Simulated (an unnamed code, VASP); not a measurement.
# Two plane-wave programs on Nb2Te6Mo

The input INCAR:

```
PREC = Accurate ; ENCUT = 520
EDIFF = 1E-6 ; ISMEAR = 0
SIGMA = 0.1 ; LREAL = F
LASPH = T ; NELM = 100
ALGO = Normal ; ISIF = 2
LWAVE = F ; LCHARG = T
GGA = PE ; LELF = T
LVHAR = T ; NBANDS = 48
```

The input KPOINTS:

```
regular mesh
0
Gamma
  6 6 1
```

File POSCAR:

```
Nb2Te6Mo
1.0
    3.7237674800      0.0000000000      0.0000000000
   -1.8618837400      3.2248772400      0.0000000000
    0.0000000000      0.0000000000     21.4638403000
Nb Te Mo
2 6 1
Direct
    0.0000000000      0.0000000000      0.3333333300
    0.0000000000      0.0000000000      0.6666666700
    0.6666666700      0.3333333300      0.2485440800
    0.6666666700      0.3333333300      0.5818774100
    0.6666666700      0.3333333300      0.9152107400
    0.3333333300      0.6666666700      0.0847892600
    0.3333333300      0.6666666700      0.4181225900
    0.3333333300      0.6666666700      0.7514559200
    0.0000000000      0.0000000000      0.0000000000
```

Input for the unnamed code:

```yaml
crystal:
  lattice:
    - [3.72376748, 0.0, 0.0]
    - [-1.86188374, 3.22487724, 0.0]
    - [0.0, 0.0, 21.4638403]
  atoms:
    - { symbol: Nb, position: [0.0, 0.0, 0.33333333] }
    - { symbol: Nb, position: [0.0, 0.0, 0.66666667] }
    - { symbol: Te, position: [0.66666667, 0.33333333, 0.24854408] }
    - { symbol: Te, position: [0.66666667, 0.33333333, 0.58187741] }
    - { symbol: Te, position: [0.66666667, 0.33333333, 0.91521074] }
    - { symbol: Te, position: [0.33333333, 0.66666667, 0.08478926] }
    - { symbol: Te, position: [0.33333333, 0.66666667, 0.41812259] }
    - { symbol: Te, position: [0.33333333, 0.66666667, 0.75145592] }
    - { symbol: Mo, position: [0.0, 0.0, 0.0] }
basis:
  ecutwfc: 420
kpoints:
  mp_grid: { grid: [6, 6, 1] }
hamiltonian:
  xc: pbe
scf:
  occupations: { method: gaussian, width: 0.1 }
  lower_state_search: "off"
output:
  forces: true
  stress: true
  eigenvalues: true
```

Alike in both runs: task single point; functional PBE; k mesh 6 × 6 × 1; occupations gaussian, width 0.1 eV; no spin polarisation.

|  | VASP | unnamed code |
| --- | --- | --- |
| version | VASP 6.6.1 | unnamed code |
| potentials or method | VASP PAW PBE potentials, release 64 (Nb_sv, Te, Mo_sv) | scalar-relativistic, plane waves, PAW |
| plane-wave cutoff (eV) | 520 | 420 |
| valence electrons in the cell | 76 | 136 |

```csv
,VASP,unnamed code,unnamed code less VASP
gap on the k mesh at the Fermi level (eV),none,none,-
pressure (GPa),-2.2,-2.2,+0.03
"traceless stress, the component that is largest in VASP (GPa)",1.27,1.23,-0.038
rms of the force components (eV/Å),0.160,0.162,+0.0024
```

Atom by atom the forces differ by 0.003 eV/Å (rms over components). A gap of «none» marks a metal or a gap that the smearing closes. The functional is the same, so the differences come from potentials, cutoffs and numerics. VASP's potentials hold 76 valence electrons a cell and the unnamed code's 136, so a difference there can come from the potentials and not from the codes.

Spin-orbit coupling is off throughout.

How long it took:

|  | unnamed code | VASP |
| --- | --- | --- |
| wall time | 18 s | not given |
| run on | 1 thread | 1 core |
| processor | Intel Xeon at 2.5 GHz (Skylake/Cascade Lake) | Intel Xeon Platinum 8375C (Ice Lake) |
| launch command | `dft run input.yaml --threads 1 --pin off --max-ram 2560MiB --backend cpu --events-out ev --progress --plain --runs-dir out` | `mpirun -np 1 vasp_std > vasp.out` |

Each time is that of a single run on a shared host, so it is rough. A time includes anything else that the run computed. The unnamed code was a development build.
